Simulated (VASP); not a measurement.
# SmInO (Pmmm) in VASP: notebook

Runs on SmInO. Level: PBE. Tasks: single point.

All numbers are computed with VASP 6.6.1; they aren't measurements. Logs are shortened: lines on timing, memory, paths and dates and some standing lists are left out, and cuts for length are marked.

## Step 1: The cell of the first run

The structure is orthorhombic, space group Pmmm (No. 47). Conventional cell: a = 3.559 Å, b = 4.240 Å, c = 5.340 Å, α = 90.00°, β = 90.00°, γ = 90.00°. Sm (site symmetry mmm) has 4 In at 3.21 Å and 4 Sm at 3.56 to 4.24 Å and 8 O at 3.85 Å within 4.3 Å. Within 2.8 Å of In (site symmetry mmm) lie 2 O at 2.12 Å. Within 2.8 Å of O (site symmetry mmm) lie 2 In at 2.12 Å.

The cell was generated, and may not be a known phase.

## Step 2: Single point, PBE

INCAR

```
PREC = Accurate ; ENCUT = 600
EDIFF = 1E-6 ; ISMEAR = 0
SIGMA = 0.1 ; LREAL = F
LASPH = T ; NELM = 200
ALGO = Normal ; ISIF = 2
LWAVE = F ; LCHARG = F
GGA = PE ; NBANDS = 22
GGA_COMPAT = F ; LMAXMIX = 6
```

KPOINTS

```
Automatic mesh
0
Gamma
  14 12 10
```

POSCAR

```
SmInO
1.0
    3.5591635011      0.0000000000      0.0000000000
    0.0000000000      4.2400830631      0.0000000000
    0.0000000000      0.0000000000      5.3395996189
Sm In O
1 1 1
Direct
    0.0000000000      0.0000000000      0.0000000000
    0.5000000000      0.0000000000      0.5000000000
    0.5000000000      0.5000000000      0.5000000000
```

Potentials or basis: VASP PAW PBE potentials, release 64 (Sm_3, In_d, O), 4f in core.

On the command line:

```bash
> cat potpaw_PBE.64/Sm_3/POTCAR potpaw_PBE.64/In_d/POTCAR potpaw_PBE.64/O/POTCAR > POTCAR
> mpirun -np 1 vasp_std > vasp.out
```

OUTCAR:

```text
PREC = Accurate
   ENCUT = 600
   EDIFF = 1E-6
   ISMEAR = 0
   LREAL = F
   LASPH = T
   NELM = 200
   ISIF = 2
   GGA = PE

 ion  position               nearest neighbor table
   1  0.000  0.000  0.000-   2 3.21   2 3.21   2 3.21   2 3.21
   2  0.500  0.000  0.500-   3 2.12   3 2.12   1 3.21   1 3.21   1 3.21   1 3.21
   3  0.500  0.500  0.500-   2 2.12   2 2.12

  LATTYP: Found a simple orthorhombic cell.
 ALAT       =     3.5591635011
 B/A-ratio  =     1.1913144934
 C/A-ratio  =     1.5002400472

  Lattice vectors:

 A1 = (   3.5591635011,   0.0000000000,   0.0000000000)
 A2 = (   0.0000000000,   4.2400830631,   0.0000000000)
 A3 = (   0.0000000000,   0.0000000000,   5.3395996189)

Analysis of symmetry for initial positions (statically):
=====================================================================
 Subroutine PRICEL returns:
 Original cell was already a primitive cell.

 Routine SETGRP: Setting up the symmetry group for a
 simple orthorhombic supercell.

 Subroutine GETGRP returns: Found  8 space group operations
 (whereof  8 operations were pure point group operations)
 out of a pool of  8 trial point group operations.

The static configuration has the point symmetry D_2h.

Analysis of symmetry for dynamics (positions and initial velocities):
=====================================================================
 Subroutine PRICEL returns:
 Original cell was already a primitive cell.

 Routine SETGRP: Setting up the symmetry group for a
 simple orthorhombic supercell.

 Subroutine GETGRP returns: Found  8 space group operations
 (whereof  8 operations were pure point group operations)
 out of a pool of  8 trial point group operations.

The dynamic configuration has the point symmetry D_2h.

 Subroutine INISYM returns: Found  8 space group operations
 (whereof  8 operations are pure point group operations),
 and found     1 'primitive' translations

----------------------------------------------------------------------------------------

                                     Primitive cell

  volume of cell :      80.5807

  direct lattice vectors                    reciprocal lattice vectors
     3.559163501  0.000000000  0.000000000     0.280964895  0.000000000  0.000000000
[... 82 lines left out ...]
   ISPIN  =      1    spin polarized calculation?
   LNONCOLLINEAR =      F non collinear calculations
   LSORBIT =      F    spin-orbit coupling
   LASPH  =      T    aspherical Exc in radial PAW
   ENCUT  =  600.0 eV  44.10 Ry    6.64 a.u.   7.11  8.47 10.66*2*pi/ulx,y,z
   NELM   =    200;   NELMIN=  2; NELMDL= -5     # of ELM steps
   EDIFF  = 0.1E-05   stopping-criterion for ELM
   LREAL  =      F    real-space projection
   EDIFFG = 0.1E-04   stopping-criterion for IOM
   NSW    =      0    number of steps for IOM
   IBRION =     -1    ionic relax: 0-MD 1-quasi-New 2-CG
   NFREE  =      0    steps in history (QN), initial steepest desc. (CG)
   ISIF   =      2    stress and relaxation
   ISYM   =      2    0-nonsym 1-usesym 2-fastsym
   POTIM  = 0.5000    time-step for ionic-motion
   TEBEG  =    0.0;   TEEND  =   0.0 temperature during run
   PSTRESS=    0.0 pullay stress
   NELECT =      30.0000    total number of electrons
   NUPDOWN=      -1.0000    fix difference up-down
   EMIN   =  10.00;   EMAX   =-10.00  energy-range for DOS
   EFERMI =   0.00;   METHOD = LEGACY
   ISMEAR =     0;   SIGMA  =   0.10  broadening in eV -4-tet -1-fermi 0-gaus
   EFERMI_NEDOS =   21; number of points for ismear=-14 and -15
   IALGO  =     38    algorithm
   IMIX   =      4    mixing-type and parameters
     AMIX     =   0.40;   BMIX     =  1.00
     AMIX_MAG =   1.60;   BMIX_MAG =  1.00
  volume/ion in A,a.u.               =      26.86       181.26
  Fermi-wavevector in a.u.,A,eV,Ry     =   1.177710  2.225549 18.871282  1.387000
  Thomas-Fermi vector in A             =   2.314052
   LORBIT       =      0    0 simple, 1 ext, 2 COOP (PROOUT), +10 PAW based schemes
   GGA     = PE    functional components
   LHFCALC =     F    Hartree Fock is set to
   AEXX    =    0.0000 exact exchange contribution
   IVDW    =     0    specifies the selected vdW correction
   LEPSILON=     F    determine dielectric tensor
   LRPA    =     F    only Hartree local field effects (RPA)
 non-spin polarized calculation
 Gauss-broadening in eV      SIGMA  =   0.10
  energy-cutoff  :      600.00
  volume of cell :       80.58
 maximum number of plane-waves:      2720
   NGX = 15   NGY = 17   NGZ = 21

 number of electron      30.0000004 magnetization

 Free energy of the ion-electron system (eV)
  ---------------------------------------------------
  ext. energy  EPLUGINS =         0.00000000
  ---------------------------------------------------
  free energy    TOTEN  =       -12.34773691 eV

  energy without entropy =      -12.33101181  energy(sigma->0) =      -12.33937436

 E-fermi :   3.4344     XC(G=0):  -9.1055

 val. band max:        3.4253023115   @ k =   0.2857   0.0833   0.4000
 cond. band min:       3.4366156220   @ k =   0.2143   0.0833   0.4000
 fundamental gap:      0.0113133105
 Fermi energy:         3.4344274645

 k-point     1 :       0.0000    0.0000    0.0000
  band No.  band energies     occupation
      1     -38.5501      2.00000
      2     -18.0178      2.00000
      3     -17.9360      2.00000
      4     -17.5485      2.00000
      5     -14.5389      2.00000
      6     -10.7606      2.00000
[... 589 lines left out ...]
     21       9.5236      0.00000
     22       9.7581      0.00000

 [... further k-points ...]

------------------------ aborting loop because EDIFF is reached ----------------------------------------

  FORCE on cell =-STRESS in cart. coord.  units (eV):
  Direction    XX          YY          ZZ          XY          YZ          ZX
  --------------------------------------------------------------------------------------
  -------------------------------------------------------------------------------------
  Total        0.0709718      0.0990451      0.0951966      0.0000000      0.0000000      0.0000000
  in kB        1.4111252      1.9693038      1.8927833      0.0000000      0.0000000      0.0000000
  external PRESSURE =       1.7577375 kB  Pullay stress =       0.0000000 kB

 VOLUME and BASIS-vectors are now :
 -----------------------------------------------------------------------------
  energy-cutoff  :      600.00
  volume of cell :       80.58
      direct lattice vectors                 reciprocal lattice vectors
     3.559163501  0.000000000  0.000000000     0.280964895  0.000000000  0.000000000
     0.000000000  4.240083063  0.000000000     0.000000000  0.235844436  0.000000000
     0.000000000  0.000000000  5.339599619     0.000000000  0.000000000  0.187279959

 POSITION                                       TOTAL-FORCE (eV/Angst)
 -----------------------------------------------------------------------------------
      0.00000      0.00000      0.00000         0.000000      0.000000      0.000000
      1.77958      0.00000      2.66980         0.000000      0.000000      0.000000
      1.77958      2.12004      2.66980         0.000000      0.000000      0.000000
 -----------------------------------------------------------------------------------
    total drift:                                0.000000     -0.000000      0.000000

  FREE ENERGIE OF THE ION-ELECTRON SYSTEM (eV)
  ---------------------------------------------------
  free  energy   TOTEN  =       -12.3477369131 eV

  energy  without entropy=      -12.3310118130  energy(sigma->0) =      -12.33937436
```

OSZICAR:

```text
N       E                     dE             d eps       ncg     rms          rms(c)
DAV:   1     0.280592909870E+03    0.28059E+03   -0.15115E+04 14796   0.161E+03
DAV:   2     0.136470761811E+02   -0.26695E+03   -0.25330E+03 15470   0.401E+02
DAV:   3    -0.142378958229E+02   -0.27885E+02   -0.26492E+02 19376   0.122E+02
DAV:   4    -0.152717535650E+02   -0.10339E+01   -0.10304E+01 16546   0.238E+01
DAV:   5    -0.153044270289E+02   -0.32673E-01   -0.32664E-01 19944   0.440E+00    0.108E+01
DAV:   6    -0.139689823405E+02    0.13354E+01   -0.30974E+01 20790   0.320E+01    0.129E+01
DAV:   7    -0.125311684586E+02    0.14378E+01   -0.10549E+01 23440   0.160E+01    0.329E+00
DAV:   8    -0.123511256805E+02    0.18004E+00   -0.99316E-01 19032   0.575E+00    0.113E+00
DAV:   9    -0.123490359085E+02    0.20898E-02   -0.10323E-01 21326   0.215E+00    0.876E-01
DAV:  10    -0.123515194417E+02   -0.24835E-02   -0.58607E-02 22358   0.138E+00    0.511E-01
DAV:  11    -0.123482650956E+02    0.32543E-02   -0.33019E-02 22194   0.893E-01    0.207E-01
DAV:  12    -0.123478178648E+02    0.44723E-03   -0.16491E-03 19066   0.232E-01    0.957E-02
DAV:  13    -0.123477607442E+02    0.57121E-04   -0.12864E-03 22724   0.179E-01    0.481E-02
DAV:  14    -0.123477426299E+02    0.18114E-04   -0.28266E-04 21842   0.945E-02    0.185E-02
DAV:  15    -0.123477430739E+02   -0.44398E-06   -0.15564E-05 15860   0.192E-02    0.191E-02
DAV:  16    -0.123477367245E+02    0.63494E-05   -0.24121E-05 17870   0.271E-02    0.231E-03
DAV:  17    -0.123477369131E+02   -0.18851E-06   -0.18664E-06 14270   0.716E-03
   1 F= -.12347737E+02 E0= -.12339374E+02  d E =-.167251E-01
```

Wall time 5.3 min (1 thread of Intel Xeon 6975P-C (Granite Rapids), shared host); peak memory 0.83 GiB.

Results:

- Free energy: -12.3477 eV
- Pressure: 0.2 GPa
- Band gap on the k mesh: zero (bands 15 and 16 overlap by 1.38 eV)

Caveat: spin-orbit coupling is left out, which moves the levels of the heavy elements; the 4f electrons are frozen in the core, so they carry no moment and show no levels; the run has no spin polarisation. With open d or f shells a metallic result of PBE can be an artefact of self-interaction; +U or a hybrid may open a gap.

## Step 3: Single point, PBE

INCAR

```
SYSTEM = SmInO
PREC     = Accurate       ! precision mode
ENCUT    = 600            ! plane-wave cutoff, eV
EDIFF    = 1E-6           ! SCF threshold, eV
ISMEAR   = -4             ! smearing method
SIGMA    = 0.1            ! smearing width, eV
LREAL    = .False.        ! projectors in reciprocal space
LASPH    = .True.         ! aspherical terms in the spheres
NELM     = 200            ! most SCF steps
ALGO     = Normal         ! electronic algorithm
ISIF     = 2              ! what is computed and relaxed
LWAVE    = .False.        ! write WAVECAR
LCHARG   = .False.        ! write CHGCAR
GGA      = PE             ! functional
NBANDS   = 22             ! bands
GGA_COMPAT= .False.      
LMAXMIX  = 6              ! l up to which the mixer works
```

KPOINTS

```
Automatic mesh
0
Gamma
  14 12 10
  0 0 0
```

POSCAR is that of step 2.

Potentials or basis: VASP PAW PBE potentials, release 64 (Sm_3, In_d, O), 4f in core.

On the command line:

```bash
> cat potpaw_PBE.64/Sm_3/POTCAR potpaw_PBE.64/In_d/POTCAR potpaw_PBE.64/O/POTCAR > POTCAR
> mpirun -np 1 vasp_std > vasp.out
```

Run time: 5.9 min. Hardware: 1 thread of Intel Xeon 6975P-C (Granite Rapids), shared host; peak memory 0.83 GiB.

Results (log left out):

| Item | Value |
| --- | --- |
| Free energy | -12.3134 eV |
| Pressure | 0.2 GPa |
| Band gap on the k mesh | zero (bands 15 and 16 overlap by 1.39 eV) |

Stress tensor (GPa, compression positive):
```
0.20 0.00 0.00
0.00 0.36 0.00
0.00 0.00 0.18
```

Levels at points of the mesh, in eV from the Fermi level:
| k point | band 11 | band 12 | band 13 | band 14 | band 15 | band 16 | band 17 | band 18 | band 19 | band 20 |
| --- | --- | --- | --- | --- | --- | --- | --- | --- | --- | --- |
| (0.00, 0.00, 0.00) | -4.90 | -4.47 | -3.06 | -1.96 | -1.28 | -0.27 | 2.06 | 2.18 | 3.00 | 3.60 |
| (0.50, 0.00, 0.00) | -4.30 | -3.97 | -3.24 | -1.90 | -0.36 | -0.29 | 0.41 | 1.14 | 2.54 | 3.71 |
| (0.00, 0.50, 0.00) | -7.21 | -2.57 | -1.61 | -0.87 | 0.25 | 0.82 | 1.23 | 1.58 | 2.95 | 3.10 |
| (0.50, 0.50, 0.00) | -5.66 | -2.54 | -2.17 | -1.93 | -1.37 | -0.64 | 1.44 | 1.97 | 3.83 | 4.31 |
| (0.00, 0.00, 0.50) | -4.52 | -4.23 | -3.64 | -2.01 | -1.14 | -0.28 | 0.80 | 1.99 | 2.33 | 3.60 |
| (0.50, 0.00, 0.50) | -4.27 | -3.48 | -3.06 | -2.95 | 0.08 | 1.09 | 1.14 | 1.77 | 1.78 | 2.36 |
| (0.00, 0.50, 0.50) | -6.62 | -2.60 | -2.40 | -1.59 | 0.17 | 0.58 | 1.04 | 2.11 | 2.25 | 2.88 |
| (0.50, 0.50, 0.50) | -6.03 | -2.64 | -2.58 | -0.26 | 0.21 | 0.24 | 1.33 | 1.83 | 1.96 | 3.97 |

Caveat: spin-orbit coupling is left out, which moves the levels of the heavy elements; the 4f electrons are frozen in the core, so they carry no moment and show no levels; the run has no spin polarisation; tetrahedron occupations give inexact forces and stress in metals. Spin polarisation is off, so any magnetic state and its effect on volume and gap are missing.
